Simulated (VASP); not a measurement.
# ZnS (F-43m) in VASP: notebook

ZnS is run at these levels: LDA; tasks: elastic constants.

Program: VASP 6.6.1. These are calculated values, not measurements. Logs are shortened: lines on timing, memory, paths and dates and some standing lists are left out, and cuts for length are marked.

## (1) The cell of the first run

Symmetry: F-43m, No. 216, cubic system. Conventional cell: a = 5.277 Å, b = 5.277 Å, c = 5.277 Å, α = 90.00°, β = 90.00°, γ = 90.00°. Zn (site symmetry -43m) has 4 S at 2.28 Å within 3.0 Å. S (site symmetry -43m) has 4 Zn at 2.28 Å within 3.0 Å.

## (2) Elastic constants, LDA

Contents of INCAR:

```
  PREC = Accurate
  ENCUT = 600
  EDIFF = 1E-8
  ISMEAR = 0
  SIGMA = 0.01
  LREAL = F
  LASPH = T
  NELM = 60
  ALGO = Normal
  ISIF = 3
  LWAVE = F
  LCHARG = F
  GGA = CA
  IBRION = 6
  NFREE = 2
  POTIM = 0.015
  NSW = 1
```

Contents of KPOINTS:

```
regular mesh
0
Gamma
  8 8 8
```

Contents of POSCAR:

```
ZnS
1.0
    0.0000000000      2.6383575278      2.6383575278
    2.6383575278      0.0000000000      2.6383575278
    2.6383575278      2.6383575278      0.0000000000
Zn S
1 1
Direct
    0.7500000000      0.7500000000      0.7500000000
    0.0000000000      0.0000000000      0.0000000000
```

Potentials or basis: VASP PAW LDA potentials, release 64 (Zn, S).

Launch:

```
cat potpaw_LDA.64/Zn/POTCAR potpaw_LDA.64/S/POTCAR > POTCAR
mpirun -np 1 vasp_std > vasp.out
```

OUTCAR:

```text
PREC = Accurate
   ENCUT = 600
   EDIFF = 1E-8
   ISMEAR = 0
   LREAL = F
   LASPH = T
   NELM = 60
   ISIF = 3
   GGA = CA
   IBRION = 6
   NFREE = 2
   POTIM = 0.015
   NSW = 1

 ion  position               nearest neighbor table
   1  0.750  0.750  0.750-   2 2.28   2 2.28   2 2.28   2 2.28
   2  0.000  0.000  0.000-   1 2.28   1 2.28   1 2.28   1 2.28

  LATTYP: Found a face centered cubic cell.
 ALAT       =     5.2767150556

  Lattice vectors:

 A1 = (   0.0000000000,   2.6383575278,   2.6383575278)
 A2 = (   2.6383575278,   0.0000000000,   2.6383575278)
 A3 = (   2.6383575278,   2.6383575278,   0.0000000000)

Analysis of symmetry for initial positions (statically):
=====================================================================
 Subroutine PRICEL returns:
 Original cell was already a primitive cell.

 Routine SETGRP: Setting up the symmetry group for a
 face centered cubic supercell.

 Subroutine GETGRP returns: Found 24 space group operations
 (whereof 24 operations were pure point group operations)
 out of a pool of 48 trial point group operations.

The static configuration has the point symmetry T_d .

Analysis of symmetry for dynamics (positions and initial velocities):
=====================================================================
 Subroutine PRICEL returns:
 Original cell was already a primitive cell.

 Routine SETGRP: Setting up the symmetry group for a
 face centered cubic supercell.

 Subroutine GETGRP returns: Found 24 space group operations
 (whereof 24 operations were pure point group operations)
 out of a pool of 48 trial point group operations.

The dynamic configuration has the point symmetry T_d .

 Subroutine INISYM returns: Found 24 space group operations
 (whereof 24 operations are pure point group operations),
 and found     1 'primitive' translations

----------------------------------------------------------------------------------------

                                     Primitive cell

  volume of cell :      36.7308

  direct lattice vectors                    reciprocal lattice vectors
     0.000000000  2.638357528  2.638357528    -0.189511844  0.189511844  0.189511844
     2.638357528  0.000000000  2.638357528     0.189511844 -0.189511844  0.189511844
     2.638357528  2.638357528  0.000000000     0.189511844  0.189511844 -0.189511844

  length of vectors
     3.731200998  3.731200998  3.731200998     0.328244142  0.328244142  0.328244142

  position of ions in fractional coordinates (direct lattice)
     0.750000000  0.750000000  0.750000000
     0.000000000  0.000000000  0.000000000

  ion indices of the primitive-cell ions
   primitive index   ion index
                 1           1
                 2           2

----------------------------------------------------------------------------------------

 KPOINTS: regular mesh

Automatic generation of k-mesh.
 Grid dimensions read from file:
 generate k-points for:    8    8    8

 Generating k-lattice:

  Cartesian coordinates                     Fractional coordinates (reciprocal lattice)
    -0.023688980  0.023688980  0.023688980     0.125000000  0.000000000  0.000000000
     0.023688980 -0.023688980  0.023688980     0.000000000  0.125000000  0.000000000
     0.023688980  0.023688980 -0.023688980     0.000000000  0.000000000  0.125000000

[... 112 lines left out ...]
  --------------------------------------------------------------------------------------
  -------------------------------------------------------------------------------------
  Total        0.2913052      0.2913052      0.2913052     -0.0000000      0.0000000      0.0000000
  in kB       12.7065571     12.7065571     12.7065571     -0.0000000      0.0000000      0.0000000
  external PRESSURE =      12.7065571 kB  Pullay stress =       0.0000000 kB
[... 89 lines left out ...]
  FREE ENERGIE OF THE ION-ELECTRON SYSTEM (eV)
  ---------------------------------------------------
  free  energy   TOTEN  =        -8.1980827625 eV

  energy  without entropy=       -8.1980827625  energy(sigma->0) =       -8.19808276

[... ionic steps 4 to 14 ...]

--------------------------------------- Ionic step       15  -------------------------------------------

 number of electron      17.9999993 magnetization

------------------------ aborting loop because EDIFF is reached ----------------------------------------
[... 67 lines left out ...]
--------------------------------------- Ionic step       17  -------------------------------------------

 number of electron      17.9999985 magnetization

 Free energy of the ion-electron system (eV)
  ---------------------------------------------------
  ext. energy  EPLUGINS =         0.00000000
  ---------------------------------------------------
  free energy    TOTEN  =        -8.20482524 eV

  energy without entropy =       -8.20482524  energy(sigma->0) =       -8.20482524

 E-fermi :   2.7229     XC(G=0): -10.3695

 val. band max:        2.6427260442   @ k =   0.0000   0.0000   0.0000
 cond. band min:       4.8426702838   @ k =   0.0000   0.0000   0.0000
 fundamental gap:      2.1999442396
 Fermi energy:         2.7228829553

 k-point     1 :       0.0000    0.0000    0.0000
  band No.  band energies     occupation
      1     -11.0054      2.00000
      2      -4.1951      2.00000
      3      -4.1822      2.00000
      4      -4.1691      2.00000
      5      -3.6149      2.00000
      6      -3.6148      2.00000
      7       2.6155      2.00000
      8       2.6300      2.00000
      9       2.6427      2.00000
     10       4.8427      0.00000
     11       8.8207      0.00000
     12       8.8278      0.00000
     13       8.8365      0.00000
[... 354 lines left out ...]
  band No.  band energies     occupation
      1      -9.7315      2.00000
      2      -4.0430      2.00000
      3      -3.9663      2.00000
      4      -3.6939      2.00000
      5      -3.6032      2.00000
      6      -3.3016      2.00000
      7      -2.7710      2.00000
      8      -0.0212      2.00000
      9       0.9698      2.00000
     10       7.5562      0.00000
     11       8.3576      0.00000
     12      10.4860      0.00000
     13      11.6895      0.00000

 [... further k-points ...]

------------------------ aborting loop because EDIFF is reached ----------------------------------------

  FORCE on cell =-STRESS in cart. coord.  units (eV):
  Direction    XX          YY          ZZ          XY          YZ          ZX
  --------------------------------------------------------------------------------------
  -------------------------------------------------------------------------------------
  Total        0.2911574      0.2936163      0.2936163      0.0000000      0.1097185      0.0000000
  in kB       12.7001112     12.8073656     12.8073656      0.0000000      4.7858538      0.0000000
  external PRESSURE =      12.7716141 kB  Pullay stress =       0.0000000 kB
[... 17 lines left out ...]
  FREE ENERGIE OF THE ION-ELECTRON SYSTEM (eV)
  ---------------------------------------------------
  free  energy   TOTEN  =        -8.2048252436 eV

  energy  without entropy=       -8.2048252436  energy(sigma->0) =       -8.20482524

 INTERNAL STRAIN TENSORS FROM STRAINED CELLS
 ============================================

 INTERNAL STRAIN TENSOR FOR ION    1 for displacements in x,y,z  (eV/Angst):
          X           Y           Z          XY          YZ          ZX
  --------------------------------------------------------------------------------
  x     0.00000     0.00000    -0.00000     0.00000     7.31515     0.00000
  y     0.00000     0.00000    -0.00000     0.00000    -0.00000     7.31557
  z     0.00000    -0.00000    -0.00000     7.31581    -0.00000     0.00000

 INTERNAL STRAIN TENSORS FROM DISPLACED ATOMS
 ============================================

 INTERNAL STRAIN TENSOR FOR ION    1 for displacements in x,y,z  (eV/Angst):
          X           Y           Z          XY          YZ          ZX
  --------------------------------------------------------------------------------
  x     0.00000    -0.00000    -0.00000     0.00000     7.30802     0.00000
  y    -0.00000     0.00000    -0.00000     0.00000     0.00000     7.30802
  z    -0.00000    -0.00000     0.00000     7.30802     0.00000     0.00000

 INTERNAL STRAIN TENSOR FOR ION    2 for displacements in x,y,z  (eV/Angst):
          X           Y           Z          XY          YZ          ZX
  --------------------------------------------------------------------------------
  x     0.00000     0.00000     0.00000     0.00000    -7.31451     0.00000
  y    -0.00000     0.00000    -0.00000     0.00000     0.00000    -7.31451
  z     0.00000     0.00000     0.00000    -7.31451     0.00000     0.00000

 Eigenvectors and eigenvalues of the dynamical matrix
 ----------------------------------------------------

   1 f  =    8.926675 THz    56.087951 2PiTHz  297.761813 cm-1    36.917743 meV
             X         Y         Z           dx          dy          dz
      3.957536  3.957536  3.957536    -0.572369    0.000000    0.000000
      0.000000  0.000000  0.000000     0.819996    0.000000    0.000000
[... 21 lines left out ...]
   6 f/i=    0.013538 THz     0.085059 2PiTHz    0.451563 cm-1     0.055987 meV
             X         Y         Z           dx          dy          dz
      3.957536  3.957536  3.957536    -0.819996    0.000000    0.000000
      0.000000  0.000000  0.000000    -0.572369    0.000000    0.000000

--------------------------------------------------------------------------------------------------------

 ELASTIC MODULI CONTR FROM IONIC RELAXATION (kBar)
 Direction    XX          YY          ZZ          XY          YZ          ZX
 --------------------------------------------------------------------------------
 XX          -0.0000     -0.0000     -0.0000      0.0000      0.0000      0.0000
 YY          -0.0000     -0.0000     -0.0000      0.0000      0.0000      0.0000
 ZZ          -0.0000     -0.0000     -0.0000      0.0000      0.0000      0.0000
 XY           0.0000      0.0000      0.0000   -332.7502      0.0000     -0.0000
 YZ           0.0000      0.0000      0.0000      0.0000   -332.7502      0.0000
 ZX           0.0000      0.0000      0.0000     -0.0000      0.0000   -332.7502
 --------------------------------------------------------------------------------

 TOTAL ELASTIC MODULI (kBar)
 Direction    XX          YY          ZZ          XY          YZ          ZX
 --------------------------------------------------------------------------------
 XX        1202.3346    758.1427    758.1427     -0.0000     -0.0000      0.0000
 YY         758.1427   1202.3346    758.1427      0.0000      0.0000     -0.0000
 ZZ         758.1427    758.1427   1202.3346     -0.0000      0.0000     -0.0000
 XY          -0.0000      0.0000     -0.0000    518.6302      0.0000     -0.0000
 YZ          -0.0000      0.0000      0.0000      0.0000    518.6302      0.0000
 ZX           0.0000     -0.0000     -0.0000     -0.0000      0.0000    518.6302
 --------------------------------------------------------------------------------
```

It took 12 min on 1 thread of Intel Xeon 6975P-C, shared host; peak memory 0.29 GiB.

Results:

* Elastic constants C11, C12, C44: 122, 77, 52 GPa
* Voigt bulk modulus: 92 GPa
* Highest phonon frequency at Γ, LO-TO splitting left out: 298 cm⁻¹

Phonon frequencies in cm⁻¹ (negative: imaginary):
```csv
q point,frequencies
"(0.000, 0.000, 0.000)",0 0 0 298 298 298
```

Elastic tensor in Voigt notation (GPa, in the Cartesian axes of the cell as first typed):
```
122  77  77   0   0   0
 77 122  77   0   0   0
 77  77 122   0   0   0
  0   0   0  52   0   0
  0   0   0   0  52   0
  0   0   0   0   0  52
```

Clamped-ion elastic tensor (GPa):
```
122  77  77   0   0   0
 77 122  77   0   0   0
 77  77 122   0   0   0
  0   0   0  85   0   0
  0   0   0   0  85   0
  0   0   0   0   0  85
```

Pressure term: the cell is under a pressure of 1.3 GPa, the mean of the first three numbers on OUTCAR's first "in kB" line. With IBRION = 6, VASP's tables follow a convention in which the nine constants of the upper-left block (C11, C12, …, C33) lack the cell's pressure, while stability, moduli and sound speeds follow from the slopes of stress against strain, which include it. So 1.3 GPa was added to those nine, and the others, such as C44, are unchanged. That makes C11 122 GPa in place of 120, and the Voigt bulk modulus 92 GPa in place of 91. The table in the OUTCAR excerpt is as VASP printed it.

Caveat: the cell is under stress, which shifts elastic constants.

[end of part 1 of 2]
